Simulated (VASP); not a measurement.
MgCdS2: elastic constants with PBEsol

Crystal: MgCdS2.

```
Mg Cd S
1.0
     3.80768    0.00000    0.00000
     0.00000    3.80768    0.00000
     0.00000    0.00000    5.38570
Mg Cd S
1 1 2
Direct
  0.50000 0.50000 0.50000
  0.00000 0.00000 0.00000
  0.00000 0.00000 0.50000
  0.50000 0.50000 0.00000
```

| Quantity | Value |
| --- | --- |
| Program | VASP 6.6.1 |
| Task | elastic constants |
| Functional | PBEsol |
| Potentials or basis | VASP PAW PBE potentials, release 64 (Mg, Cd, S) |
| Cutoff | 600 eV |
| k mesh | 5 × 5 × 3 |
| Occupations | gaussian, width 0.01 eV |
| Spin | no spin polarisation |
| Dipole correction | no |
| Ions in elastic constants | relaxed |
| Further INCAR settings | ALGO = Normal; EDIFF = 1e-08; NBANDS = 21; IBRION = 6; POTIM = 0.015; NSW = 1; ISIF = 3 |

* Elastic constants C11, C12, C44: 123, 39, 40 GPa
* Voigt bulk modulus: 69 GPa
* Highest phonon frequency at Γ, LO-TO splitting left out: 250 cm⁻¹

Phonon frequencies in cm⁻¹ (negative: imaginary):
```csv
q point,frequencies
"(0.000, 0.000, 0.000)",0 0 0 75 75 106 157 157 160 201 201 250
```

Elastic tensor in Voigt notation (GPa, in the Cartesian axes of the cell as first typed):
```
123  39  44   0   0   0
 39 123  44   0   0   0
 44  44 120   0   0   0
  0   0   0  40   0   0
  0   0   0   0  40   0
  0   0   0   0   0  37
```

Clamped-ion elastic tensor (GPa):
```
123  39  44   0   0   0
 39 123  44   0   0   0
 44  44 120   0   0   0
  0   0   0  40   0   0
  0   0   0   0  40   0
  0   0   0   0   0  37
```

Wall time 12 min on 1 thread of Intel(R) Xeon(R) Platinum 8259CL CPU @ 2.50GHz (Skylake/Cascade Lake), on a shared host, peak memory 0.26 GiB.

Note on the elastic constants: the cell is under a tension of 3.0 GPa (a pressure of −3.0 GPa), the mean of the first three numbers on the first "in kB" line of OUTCAR. VASP's IBRION = 6 tables leave the pressure out of the nine constants of the upper-left block (C11, C12, …, C33). This is a convention, and it matters only for a stressed cell: the moduli and the test of stability need the slopes of stress against strain, which include it. So 3.0 GPa was taken from those nine, and the others, such as C44, are unchanged. That makes C11 123 GPa in place of 126, and the Voigt bulk modulus 69 GPa in place of 72.

Caveat: the k points lie up to 0.39 Å⁻¹ apart; the cell is under stress, which shifts elastic constants; the PAW data sets were made with another functional, which shifts forces and pressure a little.
